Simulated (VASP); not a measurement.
# Bi (Im-3m) in VASP: notebook

Bi is run at these levels: PBEsol; tasks: single point.

All numbers are computed with VASP 6.6.1; they aren't measurements. Logs are shortened: lines on timing, memory, paths and dates and some standing lists are left out, and cuts for length are marked.

## 1. The cell of the first run

The structure is cubic, space group Im-3m (No. 229). The conventional cell has a = 2.937 Å, b = 2.937 Å, c = 2.937 Å, α = 90.00°, β = 90.00°, γ = 90.00°. Bi (site symmetry m-3m) has 14 Bi at 2.54 to 2.94 Å within 3.4 Å.

## 2. Single point, PBEsol

The input, INCAR:

```
SYSTEM = Bi
  ALGO = Normal
  EDIFF = 1E-6
  ENCUT = 500
  GGA = PS
  GGA_COMPAT = .False.
  ISIF = 2
  ISMEAR = 0
  LASPH = .True.
  LCHARG = .False.
  LREAL = .False.
  LWAVE = .False.
  NBANDS = 14
  NELM = 120
  PREC = Accurate
  SIGMA = 0.1
```

The input, KPOINTS:

```
k-points
0
Gamma
  8 8 8
  0 0 0
```

The input, POSCAR:

```
Bi
1.0
   -1.4685277192      1.4685277192      1.4685277192
    1.4685277192     -1.4685277192      1.4685277192
    1.4685277192      1.4685277192     -1.4685277192
Bi
1
Direct
    0.0000000000      0.0000000000      0.0000000000
```

Potentials or basis: VASP PAW PBE potentials, release 64 (Bi_d).

Run with:

```bash
$ cat potpaw_PBE.64/Bi_d/POTCAR > POTCAR
$ mpirun -np 1 vasp_std > vasp.out
```

OUTCAR:

```text
SYSTEM = Bi
   EDIFF = 1E-6
   ENCUT = 500
   GGA = PS
   ISIF = 2
   ISMEAR = 0
   LASPH = .True.
   LREAL = .False.
   NELM = 120
   PREC = Accurate

 ion  position               nearest neighbor table
   1  0.000  0.000  0.000-

  LATTYP: Found a body centered cubic cell.
 ALAT       =     2.9370554384

  Lattice vectors:

 A1 = (  -1.4685277192,   1.4685277192,   1.4685277192)
 A2 = (   1.4685277192,  -1.4685277192,   1.4685277192)
 A3 = (   1.4685277192,   1.4685277192,  -1.4685277192)

Analysis of symmetry for initial positions (statically):
=====================================================================
 Subroutine PRICEL returns:
 Original cell was already a primitive cell.

 Routine SETGRP: Setting up the symmetry group for a
 body centered cubic supercell.

 Subroutine GETGRP returns: Found 48 space group operations
 (whereof 48 operations were pure point group operations)
 out of a pool of 48 trial point group operations.

The static configuration has the point symmetry O_h .

Analysis of symmetry for dynamics (positions and initial velocities):
=====================================================================
 Subroutine PRICEL returns:
 Original cell was already a primitive cell.

 Routine SETGRP: Setting up the symmetry group for a
 body centered cubic supercell.

 Subroutine GETGRP returns: Found 48 space group operations
 (whereof 48 operations were pure point group operations)
 out of a pool of 48 trial point group operations.

The dynamic configuration has the point symmetry O_h .

 Subroutine INISYM returns: Found 48 space group operations
 (whereof 48 operations are pure point group operations),
 and found     1 'primitive' translations

----------------------------------------------------------------------------------------

                                     Primitive cell

  volume of cell :      12.6680

  direct lattice vectors                    reciprocal lattice vectors
    -1.468527719  1.468527719  1.468527719     0.000000000  0.340477060  0.340477060
     1.468527719 -1.468527719  1.468527719     0.340477060  0.000000000  0.340477060
     1.468527719  1.468527719 -1.468527719     0.340477060  0.340477060  0.000000000

  length of vectors
     2.543564622  2.543564622  2.543564622     0.481507276  0.481507276  0.481507276

  position of ions in fractional coordinates (direct lattice)
     0.000000000  0.000000000  0.000000000

  ion indices of the primitive-cell ions
   primitive index   ion index
                 1           1

----------------------------------------------------------------------------------------

 KPOINTS: k-points

Automatic generation of k-mesh.
 Grid dimensions read from file:
 generate k-points for:    8    8    8

 Generating k-lattice:

  Cartesian coordinates                     Fractional coordinates (reciprocal lattice)
     0.000000000  0.042559632  0.042559632     0.125000000  0.000000000  0.000000000
     0.042559632  0.000000000  0.042559632     0.000000000  0.125000000  0.000000000
     0.042559632  0.042559632  0.000000000     0.000000000  0.000000000  0.125000000

  Length of vectors
     0.060188409  0.060188409  0.060188409

  Shift w.r.t. Gamma in fractional coordinates (k-lattice)
     0.000000000  0.000000000  0.000000000

 Subroutine IBZKPT returns following result:
 ===========================================

 Found     29 irreducible k-points:

 Following reciprocal coordinates:
            Coordinates               Weight
  0.000000  0.000000  0.000000      1.000000
  0.125000  0.000000  0.000000     12.000000
  0.250000  0.000000  0.000000     12.000000
  0.375000  0.000000  0.000000     12.000000
  0.500000  0.000000  0.000000      6.000000
  0.125000  0.125000  0.000000     24.000000
[... 16 lines left out ...]
 -0.250000  0.250000  0.250000      6.000000
 -0.375000  0.375000  0.250000     24.000000
 [... further k-points ...]
   k-points           NKPTS =     29   k-points in BZ     NKDIM =     29   number of bands    NBANDS=     14
   number of dos      NEDOS =    301   number of ions     NIONS =      1
   total plane-waves  NPLWV =   8000
   dimension x,y,z NGX =    20 NGY =   20 NGZ =   20
   dimension x,y,z NGXF=    40 NGYF=   40 NGZF=   40
   ions per type =               1
   NGX,Y,Z   is equivalent  to a cutoff of  13.07, 13.07, 13.07 a.u.
   NGXF,Y,Z  is equivalent  to a cutoff of  26.14, 26.14, 26.14 a.u.
 SYSTEM =  Bi
   PREC   = accura    normal or accurate (medium, high low for compatibility)
   ISTART =      0    job   : 0-new  1-cont  2-samecut
   ICHARG =      2    charge: 1-file 2-atom 10-const
   ISPIN  =      1    spin polarized calculation?
   LNONCOLLINEAR =      F non collinear calculations
   LSORBIT =      F    spin-orbit coupling
   LASPH  =      T    aspherical Exc in radial PAW
   ENCUT  =  500.0 eV  36.75 Ry    6.06 a.u.   4.64  4.64  4.64*2*pi/ulx,y,z
   NELM   =    120;   NELMIN=  2; NELMDL= -5     # of ELM steps
   EDIFF  = 0.1E-05   stopping-criterion for ELM
   LREAL  =      F    real-space projection
   EDIFFG = 0.1E-04   stopping-criterion for IOM
   NSW    =      0    number of steps for IOM
   IBRION =     -1    ionic relax: 0-MD 1-quasi-New 2-CG
   NFREE  =      0    steps in history (QN), initial steepest desc. (CG)
   ISIF   =      2    stress and relaxation
   ISYM   =      2    0-nonsym 1-usesym 2-fastsym
   POTIM  = 0.5000    time-step for ionic-motion
   TEBEG  =    0.0;   TEEND  =   0.0 temperature during run
   PSTRESS=    0.0 pullay stress
   NELECT =      15.0000    total number of electrons
   NUPDOWN=      -1.0000    fix difference up-down
   EMIN   =  10.00;   EMAX   =-10.00  energy-range for DOS
   EFERMI =   0.00;   METHOD = LEGACY
   ISMEAR =     0;   SIGMA  =   0.10  broadening in eV -4-tet -1-fermi 0-gaus
   EFERMI_NEDOS =   21; number of points for ismear=-14 and -15
   IALGO  =     38    algorithm
   IMIX   =      4    mixing-type and parameters
     AMIX     =   0.40;   BMIX     =  1.00
     AMIX_MAG =   1.60;   BMIX_MAG =  1.00
  volume/ion in A,a.u.               =      12.67        85.49
  Fermi-wavevector in a.u.,A,eV,Ry     =   1.731954  3.272919 40.812931  2.999666
  Thomas-Fermi vector in A             =   2.806223
   LORBIT       =      0    0 simple, 1 ext, 2 COOP (PROOUT), +10 PAW based schemes
   GGA     = PS    functional components
   LHFCALC =     F    Hartree Fock is set to
   AEXX    =    0.0000 exact exchange contribution
   IVDW    =     0    specifies the selected vdW correction
   LEPSILON=     F    determine dielectric tensor
   LRPA    =     F    only Hartree local field effects (RPA)
 non-spin polarized calculation
 Gauss-broadening in eV      SIGMA  =   0.10
  energy-cutoff  :      500.00
  volume of cell :       12.67
 maximum number of plane-waves:       336
   NGX =  9   NGY =  9   NGZ =  9

 number of electron      14.9999997 magnetization

 Free energy of the ion-electron system (eV)
  ---------------------------------------------------
  ext. energy  EPLUGINS =         0.00000000
  ---------------------------------------------------
  free energy    TOTEN  =         5.25621380 eV

  energy without entropy =        5.26365464  energy(sigma->0) =        5.25993422

 E-fermi :  25.8941     XC(G=0): -15.5090

 val. band max:       25.5351966619   @ k =  -0.3750   0.3750   0.3750
 cond. band min:      25.9055837661   @ k =   0.3750   0.1250   0.0000
 fundamental gap:      0.3703871042
 Fermi energy:        25.8941066433

 k-point     1 :       0.0000    0.0000    0.0000
  band No.  band energies     occupation
      1      -0.8849      2.00000
      2      -0.8849      2.00000
      3      -0.8849      2.00000
      4       0.6845      2.00000
      5       0.6845      2.00000
      6       0.6997      2.00000
      7      33.3147      0.00000
      8      33.3147      0.00000
      9      33.3147      0.00000
     10      40.9499      0.00000
     11      40.9499      0.00000
     12      40.9499      0.00000
     13      43.2101      0.00000
     14      43.2101      0.00000

 k-point     2 :       0.1250    0.0000    0.0000
  band No.  band energies     occupation
      1      -0.9925      2.00000
      2      -0.8657      2.00000
      3      -0.5463      2.00000
      4       0.5584      2.00000
      5       0.6867      2.00000
      6       1.4440      2.00000
      7      32.0464      0.00000
      8      33.1295      0.00000
      9      33.9148      0.00000
     10      37.0598      0.00000
     11      38.2830      0.00000
     12      38.3020      0.00000
     13      44.4300      0.00000
     14      47.3484      0.00000

 k-point     3 :       0.2500    0.0000    0.0000
  band No.  band energies     occupation
      1      -1.2455      2.00000
      2      -1.0739      2.00000
      3       0.3312      2.00000
      4       0.4458      2.00000
      5       0.6981      2.00000
      6       3.7735      2.00000
      7      26.0458      0.03194
      8      31.1570      0.00000
      9      33.8098      0.00000
     10      35.4051      0.00000
     11      36.3194      0.00000
     12      39.1514      0.00000
     13      43.3492      0.00000
     14      48.2780      0.00000

 k-point     4 :       0.3750    0.0000    0.0000
  band No.  band energies     occupation
      1      -1.4893      2.00000
      2      -1.4682      2.00000
      3       0.5232      2.00000
      4       0.7184      2.00000
      5       1.3152      2.00000
      6       7.6127      2.00000
      7      19.1014      2.00000
      8      29.0945      0.00000
      9      30.2471      0.00000
     10      36.9272      0.00000
     11      37.0631      0.00000
     12      41.2850      0.00000
     13      42.9321      0.00000
     14      50.0643      0.00000

 k-point     5 :       0.5000    0.0000    0.0000
  band No.  band energies     occupation
      1      -1.6523      2.00000
      2      -1.5878      2.00000
      3       0.5834      2.00000
      4       0.7293      2.00000
      5       1.7626      2.00000
      6      12.3157      2.00000
      7      13.3102      2.00000
      8      28.3315      0.00000
      9      28.8934      0.00000
     10      37.5513      0.00000
     11      37.5756      0.00000
[... 276 lines left out ...]
 k-point    22 :       0.2500    0.2500    0.2500
  band No.  band energies     occupation
      1      -0.6146      2.00000
      2      -0.6146      2.00000
      3      -0.6146      2.00000
      4       0.7516      2.00000
      5       0.7516      2.00000
      6      14.8099      2.00000
      7      19.6493      2.00000
      8      19.6493      2.00000
      9      19.6493      2.00000
     10      45.2460      0.00000
     11      45.2460      0.00000
     12      45.2463      0.00000
     13      45.5189      0.00000
     14      45.5189      0.00000

 k-point    23 :      -0.2500    0.2500    0.2500
  band No.  band energies     occupation
      1      -0.5924      2.00000
      2      -0.1344      2.00000
      3      -0.1344      2.00000
      4      -0.0563      2.00000
      5       0.2500      2.00000
      6       6.7844      2.00000
      7      27.5659      0.00000
      8      27.8484      0.00000
      9      27.8484      0.00000
     10      30.1037      0.00000
     11      42.0160      0.00000
     12      42.0160      0.00000
     13      43.6014      0.00000
     14      43.6820      0.00000

 k-point    24 :      -0.3750    0.3750    0.2500
  band No.  band energies     occupation
      1      -1.0456      2.00000
      2      -0.5522      2.00000
      3      -0.1509      2.00000
      4       0.3315      2.00000
      5       1.1475      2.00000
      6      10.3694      2.00000
      7      21.3487      2.00000
      8      25.1370      2.00000
      9      27.9681      0.00000
     10      31.5259      0.00000
     11      39.1329      0.00000
     12      41.6964      0.00000
     13      43.6572      0.00000
     14      46.9457      0.00000

 [... further k-points ...]
[... 5 lines left out ...]
  --------------------------------------------------------------------------------------
  -------------------------------------------------------------------------------------
  Total       31.0342001     31.0342001     31.0342001     -0.0000000      0.0000000     -0.0000000
  in kB     3925.0455522   3925.0455522   3925.0455522     -0.0000000      0.0000000     -0.0000000
  external PRESSURE =    3925.0455522 kB  Pullay stress =       0.0000000 kB

 VOLUME and BASIS-vectors are now :
 -----------------------------------------------------------------------------
  energy-cutoff  :      500.00
  volume of cell :       12.67
      direct lattice vectors                 reciprocal lattice vectors
    -1.468527719  1.468527719  1.468527719     0.000000000  0.340477060  0.340477060
     1.468527719 -1.468527719  1.468527719     0.340477060  0.000000000  0.340477060
     1.468527719  1.468527719 -1.468527719     0.340477060  0.340477060  0.000000000

 POSITION                                       TOTAL-FORCE (eV/Angst)
 -----------------------------------------------------------------------------------
      0.00000      0.00000      0.00000        -0.000000      0.000000     -0.000000
 -----------------------------------------------------------------------------------
    total drift:                                0.000000     -0.000000      0.000000

  FREE ENERGIE OF THE ION-ELECTRON SYSTEM (eV)
  ---------------------------------------------------
  free  energy   TOTEN  =         5.2562137960 eV

  energy  without entropy=        5.2636546442  energy(sigma->0) =        5.25993422
```

Run time: 4.6 s. Hardware: 1 thread of Intel Xeon Platinum 8488C (Sapphire Rapids), shared host; peak memory 0.12 GiB.

Results:

* Free energy: 5.2562 eV
* Pressure: 392.5 GPa

Caveat: the k points lie up to 0.38 Å⁻¹ apart; the PAW data sets were made with another functional, which shifts forces and pressure a little; spin-orbit coupling is left out, which moves the levels of the heavy elements.

## 3. Single point, PBEsol

This run uses another cell than the first one, of 30.11 Å³/atom, 2.377 times its volume.

The input, INCAR:

```
PREC = Accurate
ENCUT = 500
EDIFF = 1E-6
ISMEAR = 0
SIGMA = 0.1
LREAL = False
LASPH = True
NELM = 120
ALGO = Normal
ISIF = 2
LWAVE = False
LCHARG = False
GGA = PS
NBANDS = 14
GGA_COMPAT = False
```

The input, KPOINTS:

```
Automatic mesh
0
Gamma
  10 10 10
```

The input, POSCAR:

```
Bi
1.0
   -1.9597463357      1.9597463357      1.9597463357
    1.9597463357     -1.9597463357      1.9597463357
    1.9597463357      1.9597463357     -1.9597463357
Bi
1
Direct
    0.0000000000      0.0000000000      0.0000000000
```

Potentials or basis: VASP PAW PBE potentials, release 64 (Bi_d).

Run with:

```bash
$ cat potpaw_PBE.64/Bi_d/POTCAR > POTCAR
$ mpirun -np 1 vasp_std > vasp.out
```

Wall time 13 s (1 thread of Intel Xeon Platinum 8488C (Sapphire Rapids), shared host); peak memory 0.16 GiB.

It converged, with:

- Free energy: -4.2285 eV
- Pressure: 0.0 GPa

Levels at points of the mesh, in eV from the Fermi level:
```tsv
k point	band 5	band 6	band 7	band 8	band 9	band 10
(0.00, 0.00, 0.00)	-22.84	-13.78	5.35	5.35	5.35	9.53
(0.50, 0.00, 0.00)	-22.74	-10.53	-5.29	1.63	3.53	6.06
(0.50, 0.50, 0.50)	-22.76	-8.28	-1.89	-1.89	-1.89	3.47
```

Caveat: the PAW data sets were made with another functional, which shifts forces and pressure a little; spin-orbit coupling is left out, which moves the levels of the heavy elements.
